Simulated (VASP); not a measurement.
# GaF (F-43m) in VASP: further runs

Runs on GaF. Level: PBEsol. Tasks: vibrations by perturbation theory, elastic constants, dielectric tensor.

Program: VASP 6.6.1. These are calculated values, not measurements. Logs are shortened: lines on timing, memory, paths and dates and some standing lists are left out, and cuts for length are marked.

**1. The cell of the first run**

The structure is cubic, space group F-43m (No. 216). Conventional cell: a = 5.154 Å, b = 5.154 Å, c = 5.154 Å, α = 90.00°, β = 90.00°, γ = 90.00°. Ga (site symmetry -43m) has 4 F at 2.23 Å within 3.0 Å. Within 3.0 Å of F (site symmetry -43m) lie 4 Ga at 2.23 Å.

**2. Vibrations by perturbation theory, PBEsol**

File INCAR:

```
SYSTEM = GaF
PREC = Accurate
ENCUT = 600
EDIFF = 1E-8
ISMEAR = 0
SIGMA = 0.01
LREAL = .FALSE.
LASPH = .TRUE.
NELM = 120
ALGO = Normal
ISIF = 2
LWAVE = .FALSE.
LCHARG = .FALSE.
GGA = PS
IBRION = 8
NSW = 1
LEPSILON = .TRUE.
GGA_COMPAT = .FALSE.
```

File KPOINTS:

```
Automatic mesh
0
G
  7 7 7
  0 0 0
```

File POSCAR:

```
GaF
1.0
    0.0000000000      2.5769602800      2.5769602800
    2.5769602800      0.0000000000      2.5769602800
    2.5769602800      2.5769602800      0.0000000000
Ga F
1 1
Direct
    0.2500000000      0.2500000000      0.2500000000
    0.0000000000      0.0000000000      0.0000000000
```

Potentials or basis: VASP PAW PBE potentials, release 64 (Ga_d, F).

The run is started by

```sh
> cat potpaw_PBE.64/Ga_d/POTCAR potpaw_PBE.64/F/POTCAR > POTCAR
> mpirun -np 1 vasp_std > vasp.out
```

OUTCAR:

```text
SYSTEM = GaF
   PREC = Accurate
   ENCUT = 600
   EDIFF = 1E-8
   ISMEAR = 0
   LREAL = .FALSE.
   LASPH = .TRUE.
   NELM = 120
   ISIF = 2
   GGA = PS
   IBRION = 8
   NSW = 1
   LEPSILON = .TRUE.

 ion  position               nearest neighbor table
   1  0.250  0.250  0.250-   2 2.23   2 2.23   2 2.23   2 2.23
   2  0.000  0.000  0.000-   1 2.23   1 2.23   1 2.23   1 2.23

  LATTYP: Found a face centered cubic cell.
 ALAT       =     5.1539205600

  Lattice vectors:

 A1 = (   0.0000000000,   2.5769602800,   2.5769602800)
 A2 = (   2.5769602800,   0.0000000000,   2.5769602800)
 A3 = (   2.5769602800,   2.5769602800,   0.0000000000)

Analysis of symmetry for initial positions (statically):
=====================================================================
 Subroutine PRICEL returns:
 Original cell was already a primitive cell.

 Routine SETGRP: Setting up the symmetry group for a
 face centered cubic supercell.

 Subroutine GETGRP returns: Found 24 space group operations
 (whereof 24 operations were pure point group operations)
 out of a pool of 48 trial point group operations.

The static configuration has the point symmetry T_d .

Analysis of symmetry for dynamics (positions and initial velocities):
=====================================================================
 Subroutine PRICEL returns:
 Original cell was already a primitive cell.

 Routine SETGRP: Setting up the symmetry group for a
 face centered cubic supercell.

 Subroutine GETGRP returns: Found 24 space group operations
 (whereof 24 operations were pure point group operations)
 out of a pool of 48 trial point group operations.

The dynamic configuration has the point symmetry T_d .

 Subroutine INISYM returns: Found 24 space group operations
 (whereof 24 operations are pure point group operations),
 and found     1 'primitive' translations

----------------------------------------------------------------------------------------

                                     Primitive cell

  volume of cell :      34.2258

  direct lattice vectors                    reciprocal lattice vectors
     0.000000000  2.576960280  2.576960280    -0.194027050  0.194027050  0.194027050
     2.576960280  0.000000000  2.576960280     0.194027050 -0.194027050  0.194027050
     2.576960280  2.576960280  0.000000000     0.194027050  0.194027050 -0.194027050

  length of vectors
     3.644372178  3.644372178  3.644372178     0.336064708  0.336064708  0.336064708

  position of ions in fractional coordinates (direct lattice)
     0.250000000  0.250000000  0.250000000
     0.000000000  0.000000000  0.000000000

  ion indices of the primitive-cell ions
   primitive index   ion index
                 1           1
                 2           2

----------------------------------------------------------------------------------------

 KPOINTS: Automatic mesh

Automatic generation of k-mesh.
 Grid dimensions read from file:
 generate k-points for:    7    7    7

 Generating k-lattice:

  Cartesian coordinates                     Fractional coordinates (reciprocal lattice)
    -0.027718150  0.027718150  0.027718150     0.142857143  0.000000000  0.000000000
     0.027718150 -0.027718150  0.027718150     0.000000000  0.142857143  0.000000000
     0.027718150  0.027718150 -0.027718150     0.000000000  0.000000000  0.142857143

  Length of vectors
     0.048009244  0.048009244  0.048009244

  Shift w.r.t. Gamma in fractional coordinates (k-lattice)
     0.000000000  0.000000000  0.000000000

 Subroutine IBZKPT returns following result:
 ===========================================

 Found     20 irreducible k-points:
[... 441 lines left out ...]
  energy-cutoff  :      600.00
  volume of cell :       34.23
      direct lattice vectors                 reciprocal lattice vectors
     0.000000000  2.576960280  2.576960280    -0.194027050  0.194027050  0.194027050
     2.576960280  0.000000000  2.576960280     0.194027050 -0.194027050  0.194027050
     2.576960280  2.576960280  0.000000000     0.194027050  0.194027050 -0.194027050

 POSITION                                       TOTAL-FORCE (eV/Angst)
 -----------------------------------------------------------------------------------
      1.28848      1.28848      1.28848        -0.000000     -0.000000     -0.000000
      0.00000      0.00000      0.00000         0.000000      0.000000      0.000000
 -----------------------------------------------------------------------------------
    total drift:                                0.000000      0.000000      0.000000

  FREE ENERGIE OF THE ION-ELECTRON SYSTEM (eV)
  ---------------------------------------------------
  free  energy   TOTEN  =        -7.6284235588 eV

  energy  without entropy=       -7.6284235588  energy(sigma->0) =       -7.62842356

 HEAD OF MICROSCOPIC STATIC DIELECTRIC TENSOR (INDEPENDENT PARTICLE, excluding Hartree and local field effects)
 ------------------------------------------------------
          11.167997     0.000000    -0.000000
          -0.000000    11.167997     0.000000
           0.000000    -0.000000    11.167997
 ------------------------------------------------------

 Free energy of the ion-electron system (eV)
  ---------------------------------------------------
  ---------------------------------------------------
  free energy    TOTEN  =        -0.92657199 eV

  energy without entropy =       -0.92657199

------------------------ aborting loop because EDIFF is reached ----------------------------------------

--------------------------------------- Ionic step        2  -------------------------------------------

------------------------ aborting loop because EDIFF is reached ----------------------------------------

--------------------------------------- Ionic step        3  -------------------------------------------

------------------------ aborting loop because EDIFF is reached ----------------------------------------

 PIEZOELECTRIC TENSOR FIELD DIRECTION 3  (e Angst)
 -----------------------------------------------------------------------------
     0.00478  3.51521  0.00000           ( -0.00000  0.04030  0.00000)
     3.51521  0.00478  0.00000           (  0.04030 -0.00000  0.00000)
     0.00000  0.00000  0.00116           (  0.00000  0.00000  0.00000)

 PIEZOELECTRIC TENSOR FIELD DIRECTION 3  (C/m^2)
 -----------------------------------------------------------------------------
     0.00224  1.64554  0.00000
     1.64554  0.00224  0.00000
     0.00000  0.00000  0.00054

--------------------------------------- Ionic step        4  -------------------------------------------

------------------------ aborting loop because EDIFF is reached ----------------------------------------

[... ionic steps 5 to 6 ...]

--------------------------------------- Ionic step        7  -------------------------------------------

 Free energy of the ion-electron system (eV)
  ---------------------------------------------------
  ---------------------------------------------------
  free energy    TOTEN  =        -0.53389260 eV

  energy without entropy =       -0.53389260

------------------------ aborting loop because EDIFF is reached ----------------------------------------

 INTERNAL STRAIN TENSOR  FOR ION    2  DIRECTION 1   (eV/Angst):
 -----------------------------------------------------------------------------
     0.01749  0.00000  0.00000
     0.00000 -0.00514  3.73570
     0.00000  3.73570 -0.00514

 MACROSCOPIC STATIC DIELECTRIC TENSOR (including local field effects in DFT)
 ------------------------------------------------------
           9.965858    -0.000000     0.000000
           0.000000     9.965858    -0.000000
           0.000000     0.000000     9.965858
 ------------------------------------------------------

 PIEZOELECTRIC TENSOR (including local field effects)  for field in x, y, z        (e  Angst)
          XX          YY          ZZ          XY          YZ          ZX
  --------------------------------------------------------------------------------
  x     0.00000     0.00000     0.00000    -0.00000     3.52471    -0.00000
  y     0.00000    -0.00000     0.00000     0.00000     0.00000     3.52471
  z     0.00000     0.00000    -0.00000     3.52471     0.00000    -0.00000

 PIEZOELECTRIC TENSOR (including local field effects)  for field in x, y, z        (C/m^2)
          XX          YY          ZZ          XY          YZ          ZX
  --------------------------------------------------------------------------------
  x     0.00000     0.00000     0.00000    -0.00000     1.64999    -0.00000
  y     0.00000    -0.00000     0.00000     0.00000     0.00000     1.64999
  z     0.00000     0.00000    -0.00000     1.64999     0.00000    -0.00000

 BORN EFFECTIVE CHARGES (including local field effects) (in |e|, cummulative output)
 ---------------------------------------------------------------------------------
 ion    1
    1     1.30672     0.00000    -0.00000
    2     0.00000     1.30672     0.00000
    3    -0.00000     0.00000     1.30672
 ion    2
    1    -1.30672     0.00000     0.00000
    2     0.00000    -1.30672    -0.00000
    3     0.00000    -0.00000    -1.30672

 INTERNAL STRAIN TENSOR FOR ION    2 for displacements in x,y,z  (eV/Angst):
          X           Y           Z          XY          YZ          ZX
  --------------------------------------------------------------------------------
  x     0.00000    -0.00000    -0.00000     0.00000     3.73570     0.00000
  y     0.00000    -0.00000     0.00000     0.00000     0.00000     3.73570
  z    -0.00000    -0.00000     0.00000     3.73570     0.00000     0.00000

 SECOND DERIVATIVES (NOT SYMMETRIZED)
 ------------------------------------
               1X          1Y          1Z          2X          2Y          2Z
  1X    -1.403337    0.000000    0.000000    1.403337    0.000000    0.000000
  1Y     0.000000   -1.403337    0.000000    0.000000    1.403337    0.000000
  1Z     0.000000    0.000000   -1.403337    0.000000    0.000000    1.403337
  2X     1.448942    0.000000    0.000000   -1.448942    0.000000    0.000000
  2Y     0.000000    1.448942    0.000000    0.000000   -1.448942    0.000000
  2Z     0.000000    0.000000    1.448942    0.000000    0.000000   -1.448942

 Eigenvectors and eigenvalues of the dynamical matrix
 ----------------------------------------------------

   1 f  =    4.853871 THz    30.497771 2PiTHz  161.907708 cm-1    20.073988 meV
             X         Y         Z           dx          dy          dz
      1.288480  1.288480  1.288480    -0.456973    0.000000    0.000000
      0.000000  0.000000  0.000000     0.889481    0.000000    0.000000
[... 21 lines left out ...]
   6 f/i=    0.031547 THz     0.198215 2PiTHz    1.052294 cm-1     0.130468 meV
             X         Y         Z           dx          dy          dz
      1.288480  1.288480  1.288480    -0.889481    0.000000    0.000000
      0.000000  0.000000  0.000000    -0.456973    0.000000    0.000000

--------------------------------------------------------------------------------------------------------

 MACROSCOPIC STATIC DIELECTRIC TENSOR IONIC CONTRIBUTION
 ------------------------------------------------------
           6.329324    -0.000000    -0.000000
          -0.000000     6.329324     0.000000
          -0.000000     0.000000     6.329324
 ------------------------------------------------------

 ELASTIC MODULI CONTR FROM IONIC RELAXATION (kBar)
 Direction    XX          YY          ZZ          XY          YZ          ZX
 --------------------------------------------------------------------------------
 XX          -0.0000      0.0000      0.0000      0.0000     -0.0000     -0.0000
 YY           0.0000     -0.0000      0.0000      0.0000      0.0000      0.0000
 ZZ           0.0000      0.0000     -0.0000     -0.0000      0.0000     -0.0000
 XY           0.0000      0.0000     -0.0000   -452.4794      0.0000      0.0000
 YZ          -0.0000      0.0000      0.0000      0.0000   -452.4794      0.0000
 ZX          -0.0000      0.0000     -0.0000      0.0000      0.0000   -452.4794
 --------------------------------------------------------------------------------

 PIEZOELECTRIC TENSOR IONIC CONTR  for field in x, y, z        (C/m^2)
          XX          YY          ZZ          XY          YZ          ZX
  --------------------------------------------------------------------------------
  x    -0.00000     0.00000     0.00000     0.00000    -1.59239     0.00000
  y    -0.00000     0.00000    -0.00000    -0.00000     0.00000    -1.59239
  z     0.00000     0.00000    -0.00000    -1.59239     0.00000    -0.00000
```

Run time: 12 min. Hardware: 1 thread of Intel Xeon 8259CL, shared host; peak memory 0.25 GiB.

What came out:

```yaml
Electronic_dielectric_tensor_diagonal: 9.97
Born_charges_mean_of_the_diagonal: Ga +1.31; F -1.31 e
Highest_phonon_frequency_at_Γ_LO-TO_splitting_left_out: 162 cm⁻¹
```

Phonon frequencies in cm⁻¹ (negative: imaginary):
| q point | frequencies |
| --- | --- |
| (0.000, 0.000, 0.000) | -1 -1 -1 162 162 162 |

Electronic dielectric tensor:
```
9.97 0.00 0.00
0.00 9.97 0.00
0.00 0.00 9.97
```

Born effective charge tensors (e):
atom 1, Ga
```
1.31 0.00 0.00
0.00 1.31 0.00
0.00 0.00 1.31
```
atom 2, F
```
-1.31  0.00  0.00
 0.00 -1.31  0.00
 0.00  0.00 -1.31
```

Caveat: the cell stands under pressure or tension, which shifts response properties; the PAW data sets were made with another functional, which shifts forces and pressure a little.

**3. Elastic constants, PBEsol**

File INCAR:

```
SYSTEM = GaF
PREC = Accurate ; ENCUT = 600
EDIFF = 1E-8 ; ISMEAR = 0
SIGMA = 0.01 ; LREAL = .False.
LASPH = .True. ; NELM = 120
ALGO = Normal ; ISIF = 3
LWAVE = .False. ; LCHARG = .False.
GGA = PS ; IBRION = 6
NFREE = 2 ; POTIM = 0.015
NSW = 1 ; GGA_COMPAT = .False.
```

File KPOINTS:

```
Automatic mesh
0
Gamma
  7 7 7
  0 0 0
```

POSCAR is that of step 2.

Potentials or basis: VASP PAW PBE potentials, release 64 (Ga_d, F).

The run is started by

```sh
> cat potpaw_PBE.64/Ga_d/POTCAR potpaw_PBE.64/F/POTCAR > POTCAR
> mpirun -np 1 vasp_std > vasp.out
```

Run time: 14 min. Hardware: 1 thread of Intel Xeon 8259CL, shared host; peak memory 0.26 GiB.

Results (log left out):

```yaml
Elastic_constants_C11_C12_C44: 53, 80, -61 GPa
Voigt_bulk_modulus: 71 GPa
Highest_phonon_frequency_at_Γ_LO-TO_splitting_left_out: 162 cm⁻¹
```

Phonon frequencies in cm⁻¹ (negative: imaginary):
```tsv
q point	frequencies
(0.000, 0.000, 0.000)	0 0 0 162 162 162
```

Elastic tensor in Voigt notation (GPa, in the Cartesian axes of the cell as first typed):
```
 53  80  80   0   0   0
 80  53  80   0   0   0
 80  80  53   0   0   0
  0   0   0 -61   0   0
  0   0   0   0 -61   0
  0   0   0   0   0 -61
```

Clamped-ion elastic tensor (GPa):
```
 53  80  80   0   0   0
 80  53  80   0   0   0
 80  80  53   0   0   0
  0   0   0 -15   0   0
  0   0   0   0 -15   0
  0   0   0   0   0 -15
```

Pressure term: the cell is under a pressure of 10.8 GPa, the mean of the first three numbers on the first "in kB" line of OUTCAR. By the convention of its IBRION = 6 tables, VASP leaves the pressure out of the nine constants of the upper-left block (C11, C12, …, C33). The slopes of stress against strain, which give the moduli and decide stability, include it. So 10.8 GPa was added to those nine, and the others, such as C44, are unchanged. That makes C11 53 GPa in place of 43, and the Voigt bulk modulus 71 GPa in place of 60.

Caveat: the cell is under stress, which shifts elastic constants; the elastic tensor has a negative eigenvalue, so either the cell is unstable as it stands or the mesh is too thin; the PAW data sets were made with another functional, which shifts forces and pressure a little.

(Continued in part 2 of 2.)
